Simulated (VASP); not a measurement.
A run of VASP 6.6.1 is set up as follows.

File INCAR:

```
SYSTEM = TiO2
PREC     = Accurate       ! precision mode
ENCUT    = 600            ! plane-wave cutoff, eV
EDIFF    = 1E-7           ! SCF threshold, eV
ISMEAR   = 0              ! smearing method
SIGMA    = 0.01           ! smearing width, eV
LREAL    = .FALSE.        ! projectors in reciprocal space
LASPH    = .TRUE.         ! aspherical terms in the spheres
NELM     = 120            ! most SCF steps
ALGO     = Normal         ! electronic algorithm
ISIF     = 3              ! what is computed and relaxed
LWAVE    = .FALSE.        ! write WAVECAR
LCHARG   = .FALSE.        ! write CHGCAR
GGA      = PE             ! functional
IBRION   = 2              ! ionic algorithm
NSW      = 40             ! ionic steps
EDIFFG   = -0.01          ! ionic threshold
GGA_COMPAT= .FALSE.      
NELMIN   = 4
```

Contents of KPOINTS:

```
regular mesh
0
G
  3 3 4
  0 0 0
```

POSCAR

```
TiO2
1.0
    4.6858800000      0.0000000000      0.0000000000
    0.0000000000      4.6858800000      0.0000000000
    0.0000000000      0.0000000000      3.0181800000
Ti O
2 4
Direct
    0.0000000000      0.0000000000      0.0000000000
    0.5000000000      0.5000000000      0.5000000000
    0.3050000000      0.3050000000      0.0000000000
    0.6950000000      0.6950000000      0.0000000000
    0.8050000000      0.1950000000      0.5000000000
    0.1950000000      0.8050000000      0.5000000000
```

Potentials or basis: VASP PAW PBE potentials, release 64 (Ti_sv, O).

Command:

```sh
$ cat potpaw_PBE.64/Ti_sv/POTCAR potpaw_PBE.64/O/POTCAR > POTCAR
$ mpirun -np 1 vasp_std > vasp.out
```

Question: Estimate the space group after relaxing (to 0.1 Å).

Answer: P4_2/mnm (No. 136).

Question: Predict the relaxed volume.

Answer: 10.66 Å³/atom.

Question: Estimate the relaxed cell.

Answer: a = 4.641 Å, b = 4.641 Å, c = 2.970 Å, α = 90.00°, β = 90.00°, γ = 90.00°.

Question: Predict the band gap on the k mesh.

Answer: 1.82 eV.

Step by step:
| step | energy change (eV) | largest force (eV/Å) | pressure (GPa) | volume (Å³) |
| --- | --- | --- | --- | --- |
| 1 | 0.0000 | 0.1523 | -7.56 | 66.27 |
| 2 | 0.0350 | 0.4025 | 10.95 | 61.39 |
| 3 | -0.0586 | 0.0628 | -0.10 | 64.05 |
| 4 | -0.0586 | 0.0677 | 0.06 | 64.00 |
| 5 | -0.0590 | 0.0166 | 0.07 | 63.97 |
| 6 | -0.0591 | 0.0032 | 0.07 | 63.96 |

Caveat: the k points lie up to 0.53 Å⁻¹ apart in the final cell. A k mesh can miss the band edges.

Cost: the PBE cell relaxation behind this (6 atoms in its input) needed 1.9 min of wall time on one MPI rank of Intel Xeon (Emerald Rapids). The host was shared, so the time is rough.
